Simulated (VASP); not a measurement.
Here is a VASP 6.6.1 calculation.

Contents of POSCAR:

```
CoSi2
1.0
    0.0000000000      2.6923405749      2.6923405749
    2.6923405749      0.0000000000      2.6923405749
    2.6923405749      2.6923405749      0.0000000000
Co Si
1 2
Direct
    0.0000000000      0.0000000000      0.0000000000
    0.2500000000      0.2500000000      0.2500000000
    0.7500000000      0.7500000000      0.7500000000
```

Contents of INCAR.step1:

```
ALGO = Normal ; EDIFF = 1E-4
ENCUT = 520 ; GGA = PE
ISMEAR = 0 ; LASPH = True
LCHARG = False ; LREAL = False
LWAVE = True ; NBANDS = 16
NELM = 80 ; PREC = Accurate
SIGMA = 0.05
```

INCAR.step2

```
ALGO = Normal ; EDIFF = 1E-6
ENCUT = 520 ; ISIF = 2
ISMEAR = 0 ; ISTART = 1
LASPH = True ; LCHARG = False
LMIXTAU = True ; LREAL = False
LWAVE = False ; METAGGA = R2SCAN
NBANDS = 16 ; NELM = 80
PREC = Accurate ; SIGMA = 0.05
```

The input KPOINTS:

```
k-points
0
Gamma
  14 14 14
```

Potentials or basis: VASP PAW PBE potentials, release 64 (Co, Si).

Launch:

```console
$ cat potpaw_PBE.64/Co/POTCAR potpaw_PBE.64/Si/POTCAR > POTCAR
$ cp INCAR.step1 INCAR
$ mpirun -np 1 vasp_std > vasp.out
$ cp INCAR.step2 INCAR
$ mpirun -np 1 vasp_std > vasp.out
```

(1) Estimate the band gap on the k mesh.

(2) Predict the pressure.

Results:

(1) zero (an odd number of electrons rules out a gap without spin polarisation).

(2) -7.2 GPa.

Caveat: the cell stands under tension; the PAW data sets were made with another functional, which shifts forces and pressure a little; an odd number of electrons without spin polarisation forces a metal; a magnetic or distorted state may lie lower.

Run time: the r2SCAN single point behind this (3 atoms in its input) took 2.5 min of wall time on one MPI rank of AMD EPYC 9R45 (Zen 5). The host was shared with other jobs.
